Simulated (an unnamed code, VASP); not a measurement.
## MnSn3: VASP beside the unnamed code

```
CELL_PARAMETERS angstrom
0.00000 3.56789 3.56789
3.56789 0.00000 3.56789
3.56789 3.56789 0.00000
ATOMIC_POSITIONS crystal
Sn 0.25000 0.25000 0.25000
Sn 0.75000 0.75000 0.75000
Sn 0.50000 0.50000 0.50000
Mn 0.00000 0.00000 0.00000
```

Alike in both runs: task single point; functional PBE; k mesh 10 × 10 × 10; occupations gaussian, width 0.1 eV; no spin polarisation.

```csv
,VASP,unnamed code
version,VASP 6.6.1,unnamed code
potentials or method,"VASP PAW PBE potentials, release 64 (Sn_d, Mn_pv)","scalar-relativistic, plane waves, PAW"
plane-wave cutoff (eV),520,420
valence electrons in the cell,55,57
```

```csv
,VASP,unnamed code,unnamed code less VASP
gap on the k mesh at the Fermi level (eV),none,none,-
pressure (GPa),-2.5,-2.5,0.00
```

A gap of «none» marks a metal or a gap that the smearing closes. With one functional, cell and mesh, what is left measures potentials, basis and numerics. VASP's potentials hold 55 valence electrons a cell and the unnamed code's 57, so a difference there can come from the potentials and not from the codes.

Run times:

|  | VASP | unnamed code |
| --- | --- | --- |
| wall time | not given | 16 s |
| run on | 1 core | 1 thread |
| processor | AMD EPYC 9R14 (Zen 4) | Intel Xeon at 2.5 GHz (Skylake/Cascade Lake) |
| launch command | `mpirun -np 1 vasp_std > vasp.out` | `dft run input.yaml --threads 1 --pin off --max-ram 2560MiB --backend cpu --events-out ev --progress --plain --runs-dir out` |

Each run was timed once on a host shared with other jobs, which can slow it. A time includes anything else that the run computed. The unnamed code was a development build. These times show the scale of the cost.
